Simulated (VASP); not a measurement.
# WF3 (Fm-3m) in VASP: relaxation of cell and atoms with PBE

Aim: the relaxation of cell and atoms of WF3 with PBE.

Everything below comes from runs of VASP 6.6.1. Logs are shortened: lines on timing, memory, paths and dates and some standing lists are left out, and cuts for length are marked.

**1. The cell of the first run**

It takes space group Fm-3m (No. 225, cubic). The conventional cell has a = 6.524 Å, b = 6.524 Å, c = 6.524 Å, α = 90.00°, β = 90.00°, γ = 90.00°. Within 3.7 Å of W (site symmetry m-3m) lie 14 F at 2.83 to 3.26 Å. Within 3.7 Å of F (site symmetry m-3m) lie 8 F at 2.83 Å and 6 W at 3.26 Å. F (site symmetry -43m) has 4 W at 2.83 Å and 10 F at 2.83 to 3.26 Å within 3.7 Å.

The cell was generated, and may not be a known phase.

**2. Relaxation of cell and atoms, PBE**

Contents of INCAR:

```
PREC = Accurate
ENCUT = 600
EDIFF = 1E-7
ISMEAR = 0
SIGMA = 0.2
LREAL = F
LASPH = T
NELM = 120
ALGO = Normal
ISIF = 3
LWAVE = F
LCHARG = F
GGA = PE
IBRION = 2
NSW = 36
EDIFFG = -0.08
GGA_COMPAT = F
NELMIN = 4
```

Contents of KPOINTS:

```
Automatic mesh
0
Gamma
  5 5 5
```

Contents of POSCAR:

```
WF3
1.0
    0.0000000000      3.2622489200      3.2622489200
    3.2622489200      0.0000000000      3.2622489200
    3.2622489200      3.2622489200      0.0000000000
W F
1 3
Direct
    0.0000000000      0.0000000000      0.0000000000
    0.5000000000      0.5000000000      0.5000000000
    0.2500000000      0.2500000000      0.2500000000
    0.7500000000      0.7500000000      0.7500000000
```

Potentials or basis: VASP PAW PBE potentials, release 64 (W_sv, F).

Launch:

```sh
> cat potpaw_PBE.64/W_sv/POTCAR potpaw_PBE.64/F/POTCAR > POTCAR
> mpirun -np 1 vasp_std > vasp.out
```

OUTCAR:

```text
PREC = Accurate
   ENCUT = 600
   EDIFF = 1E-7
   ISMEAR = 0
   LREAL = F
   LASPH = T
   NELM = 120
   ISIF = 3
   GGA = PE
   IBRION = 2
   NSW = 36
   EDIFFG = -0.08
   NELMIN = 4

 ion  position               nearest neighbor table
   1  0.000  0.000  0.000-
   2  0.500  0.500  0.500-
   3  0.250  0.250  0.250-
   4  0.750  0.750  0.750-

  LATTYP: Found a face centered cubic cell.
 ALAT       =     6.5244978400

  Lattice vectors:

 A1 = (   0.0000000000,   3.2622489200,   3.2622489200)
 A2 = (   3.2622489200,   0.0000000000,   3.2622489200)
 A3 = (   3.2622489200,   3.2622489200,   0.0000000000)

Analysis of symmetry for initial positions (statically):
=====================================================================
 Subroutine PRICEL returns:
 Original cell was already a primitive cell.

 Routine SETGRP: Setting up the symmetry group for a
 face centered cubic supercell.

 Subroutine GETGRP returns: Found 48 space group operations
 (whereof 48 operations were pure point group operations)
 out of a pool of 48 trial point group operations.

The static configuration has the point symmetry O_h .

Analysis of symmetry for dynamics (positions and initial velocities):
=====================================================================
 Subroutine PRICEL returns:
 Original cell was already a primitive cell.

 Routine SETGRP: Setting up the symmetry group for a
 face centered cubic supercell.

 Subroutine GETGRP returns: Found 48 space group operations
 (whereof 48 operations were pure point group operations)
 out of a pool of 48 trial point group operations.

The dynamic configuration has the point symmetry O_h .

 Subroutine INISYM returns: Found 48 space group operations
 (whereof 48 operations are pure point group operations),
 and found     1 'primitive' translations

----------------------------------------------------------------------------------------

                                     Primitive cell

  volume of cell :      69.4355

  direct lattice vectors                    reciprocal lattice vectors
     0.000000000  3.262248920  3.262248920    -0.153268500  0.153268500  0.153268500
     3.262248920  0.000000000  3.262248920     0.153268500 -0.153268500  0.153268500
     3.262248920  3.262248920  0.000000000     0.153268500  0.153268500 -0.153268500

  length of vectors
     4.613516667  4.613516667  4.613516667     0.265468830  0.265468830  0.265468830

  position of ions in fractional coordinates (direct lattice)
     0.000000000  0.000000000  0.000000000
     0.500000000  0.500000000  0.500000000
     0.250000000  0.250000000  0.250000000
     0.750000000  0.750000000  0.750000000

  ion indices of the primitive-cell ions
   primitive index   ion index
                 1           1
                 2           2
                 3           3
                 4           4

----------------------------------------------------------------------------------------

 KPOINTS: Automatic mesh

Automatic generation of k-mesh.
 Grid dimensions read from file:
 generate k-points for:    5    5    5

 Generating k-lattice:

  Cartesian coordinates                     Fractional coordinates (reciprocal lattice)
    -0.030653700  0.030653700  0.030653700     0.200000000  0.000000000  0.000000000
     0.030653700 -0.030653700  0.030653700     0.000000000  0.200000000  0.000000000
     0.030653700  0.030653700 -0.030653700     0.000000000  0.000000000  0.200000000

  Length of vectors
     0.053093766  0.053093766  0.053093766

  Shift w.r.t. Gamma in fractional coordinates (k-lattice)
     0.000000000  0.000000000  0.000000000

 Subroutine IBZKPT returns following result:
 ===========================================

 Found     10 irreducible k-points:

 Following reciprocal coordinates:
            Coordinates               Weight
  0.000000  0.000000  0.000000      1.000000
  0.200000  0.000000  0.000000      8.000000
  0.400000  0.000000  0.000000      8.000000
  0.200000  0.200000  0.000000      6.000000
  0.400000  0.200000  0.000000     24.000000
 -0.400000  0.200000  0.000000     24.000000
 -0.200000  0.200000  0.000000     12.000000
  0.400000  0.400000  0.000000      6.000000
 -0.400000  0.400000  0.000000     12.000000
 -0.400000  0.400000  0.200000     24.000000
   k-points           NKPTS =     10   k-points in BZ     NKDIM =     10   number of bands    NBANDS=     21
   number of dos      NEDOS =    301   number of ions     NIONS =      4
   total plane-waves  NPLWV =  64000
   dimension x,y,z NGX =    40 NGY =   40 NGZ =   40
   dimension x,y,z NGXF=    80 NGYF=   80 NGZF=   80
   ions per type =               1   3
   NGX,Y,Z   is equivalent  to a cutoff of  14.41, 14.41, 14.41 a.u.
   NGXF,Y,Z  is equivalent  to a cutoff of  28.83, 28.83, 28.83 a.u.
 SYSTEM =  unknown system
   PREC   = accura    normal or accurate (medium, high low for compatibility)
   ISTART =      0    job   : 0-new  1-cont  2-samecut
   ICHARG =      2    charge: 1-file 2-atom 10-const
   ISPIN  =      1    spin polarized calculation?
   LNONCOLLINEAR =      F non collinear calculations
   LSORBIT =      F    spin-orbit coupling
   LASPH  =      T    aspherical Exc in radial PAW
   ENCUT  =  600.0 eV  44.10 Ry    6.64 a.u.   9.21  9.21  9.21*2*pi/ulx,y,z
   NELM   =    120;   NELMIN=  4; NELMDL= -5     # of ELM steps
   EDIFF  = 0.1E-06   stopping-criterion for ELM
   LREAL  =      F    real-space projection
   EDIFFG = -.8E-01   stopping-criterion for IOM
   NSW    =     36    number of steps for IOM
   IBRION =      2    ionic relax: 0-MD 1-quasi-New 2-CG
   NFREE  =      1    steps in history (QN), initial steepest desc. (CG)
   ISIF   =      3    stress and relaxation
   ISYM   =      2    0-nonsym 1-usesym 2-fastsym
   POTIM  = 0.5000    time-step for ionic-motion
   TEBEG  =    0.0;   TEEND  =   0.0 temperature during run
   PSTRESS=    0.0 pullay stress
   NELECT =      35.0000    total number of electrons
   NUPDOWN=      -1.0000    fix difference up-down
   EMIN   =  10.00;   EMAX   =-10.00  energy-range for DOS
   EFERMI =   0.00;   METHOD = LEGACY
   ISMEAR =     0;   SIGMA  =   0.20  broadening in eV -4-tet -1-fermi 0-gaus
   EFERMI_NEDOS =   21; number of points for ismear=-14 and -15
   IALGO  =     38    algorithm
   IMIX   =      4    mixing-type and parameters
     AMIX     =   0.40;   BMIX     =  1.00
     AMIX_MAG =   1.60;   BMIX_MAG =  1.00
  volume/ion in A,a.u.               =      17.36       117.14
  Fermi-wavevector in a.u.,A,eV,Ry     =   1.302878  2.462082 23.095768  1.697491
  Thomas-Fermi vector in A             =   2.433917
   LORBIT       =      0    0 simple, 1 ext, 2 COOP (PROOUT), +10 PAW based schemes
   GGA     = PE    functional components
   LHFCALC =     F    Hartree Fock is set to
   AEXX    =    0.0000 exact exchange contribution
   IVDW    =     0    specifies the selected vdW correction
   LEPSILON=     F    determine dielectric tensor
   LRPA    =     F    only Hartree local field effects (RPA)
 conjugate gradient relaxation of ions
 non-spin polarized calculation
 Gauss-broadening in eV      SIGMA  =   0.20
  energy-cutoff  :      600.00
  volume of cell :       69.44
 maximum number of plane-waves:      2334
 NGX is ok and might be reduce to    40

--------------------------------------- Ionic step        1  -------------------------------------------

 number of electron      35.0000014 magnetization

 Free energy of the ion-electron system (eV)
  ---------------------------------------------------
  ext. energy  EPLUGINS =         0.00000000
  ---------------------------------------------------
  free energy    TOTEN  =       -17.20428946 eV

  energy without entropy =      -16.94342041  energy(sigma->0) =      -17.07385493

 E-fermi :   0.7371     XC(G=0):  -9.3037

 val. band max:        0.7347916706   @ k =  -0.4000   0.4000   0.0000
 cond. band min:       0.7616708397   @ k =  -0.4000   0.2000   0.0000
 fundamental gap:      0.0268791691
 Fermi energy:         0.7370834602

 k-point     1 :       0.0000    0.0000    0.0000
  band No.  band energies     occupation
      1     -75.1364      2.00000
      2     -39.1461      2.00000
      3     -39.1461      2.00000
      4     -39.1461      2.00000
      5     -21.4430      2.00000
      6     -21.1875      2.00000
[... 13 lines left out ...]
     20       1.3954      0.00000
     21       1.3954      0.00000
[... 312 lines left out ...]
 POSITION                                       TOTAL-FORCE (eV/Angst)
 -----------------------------------------------------------------------------------
      0.00000      0.00000      0.00000        -0.000000      0.000000      0.000000
      2.71484      2.71484      2.71484        -0.000000      0.000000      0.000000
      1.35742      1.35742      1.35742        -0.000000     -0.000000      0.000000
      4.07226      4.07226      4.07226         0.000000      0.000000     -0.000000
 -----------------------------------------------------------------------------------
    total drift:                               -0.000000      0.000000      0.000000

  FREE ENERGIE OF THE ION-ELECTRON SYSTEM (eV)
  ---------------------------------------------------
  free  energy   TOTEN  =       -21.3785882620 eV

  energy  without entropy=      -21.2627586538  energy(sigma->0) =      -21.32067346

--------------------------------------- Ionic step        4  -------------------------------------------

 number of electron      35.0000008 magnetization

 Free energy of the ion-electron system (eV)
  ---------------------------------------------------
  ext. energy  EPLUGINS =         0.00000000
  ---------------------------------------------------
  free energy    TOTEN  =       -21.37990801 eV

  energy without entropy =      -21.26662151  energy(sigma->0) =      -21.32326476

 E-fermi :   7.8644     XC(G=0): -12.3345

 val. band max:        7.7545446199   @ k =  -0.4000   0.4000   0.0000
 cond. band min:       7.9294716937   @ k =  -0.4000   0.4000   0.2000
 fundamental gap:      0.1749270738
 Fermi energy:         7.8643915037

 k-point     1 :       0.0000    0.0000    0.0000
  band No.  band energies     occupation
      1     -68.1530      2.00000
      2     -32.2585      2.00000
      3     -32.2585      2.00000
      4     -32.2585      2.00000
      5     -19.2274      2.00000
      6     -17.8817      2.00000
[... 13 lines left out ...]
     20       9.5484      0.00000
     21       9.5485      0.00000
[... 236 lines left out ...]
 POSITION                                       TOTAL-FORCE (eV/Angst)
 -----------------------------------------------------------------------------------
      2.70389     -0.00000      2.70389        -0.000000     -0.000000      0.000000
      2.70389      2.70389      2.70389        -0.000000     -0.000000      0.000000
      1.35195      1.35195      1.35195         0.000000      0.000000     -0.000000
      4.05584      4.05584      4.05584        -0.000000     -0.000000      0.000000
 -----------------------------------------------------------------------------------
    total drift:                               -0.000000      0.000000      0.000000

  FREE ENERGIE OF THE ION-ELECTRON SYSTEM (eV)
  ---------------------------------------------------
  free  energy   TOTEN  =       -21.3799080146 eV

  energy  without entropy=      -21.2666215144  energy(sigma->0) =      -21.32326476

 reached required accuracy - stopping structural energy minimisation
```

It took 96 s on 1 thread of Intel Xeon (Emerald Rapids), shared host; peak memory 0.26 GiB.

What came out:

| Quantity | Value |
| --- | --- |
| Free energy | -21.3799 eV |
| Relaxed volume | 9.88 Å³/atom |
| Relaxed cell | a = 3.824 Å, b = 3.824 Å, c = 3.824 Å, α = 60.00°, β = 60.00°, γ = 60.00° |
| Space group after relaxing (to 0.1 Å) | Fm-3m (No. 225) |
| Energy gained by relaxing | 1043.9 meV/atom |
| Ionic steps | 4 |
| Pressure after relaxing | 0.6 GPa |
| Band gap on the k mesh | zero (an odd number of electrons rules out a gap without spin polarisation) |

Step by step:
```
step  energy change (eV)  largest force (eV/Å)  pressure (GPa)  volume (Å³)
   1              0.0000                0.0000          -25.92        69.44
   2             -3.8810                0.0000          -16.22        44.87
   3             -4.1743                0.0000           -1.48        40.02
   4             -4.1756                0.0000            0.62        39.54
```

Final structure:
```
W F
1.0
     0.00000    2.70389    2.70389
     2.70389    0.00000    2.70389
     2.70389    2.70389    0.00000
W F
1 3
Direct
  0.00000 0.00000 0.00000
  0.50000 0.50000 0.50000
  0.25000 0.25000 0.25000
  0.75000 0.75000 0.75000
```

Caveat: the volume moved by over 15 % at a fixed basis, so the end points are rough; spin-orbit coupling is left out, which moves the levels of the heavy elements; an odd number of electrons without spin polarisation forces a metal; a magnetic or distorted state may lie lower.

The gap in the log of VASP goes by the Fermi energy; the results here count the filled bands.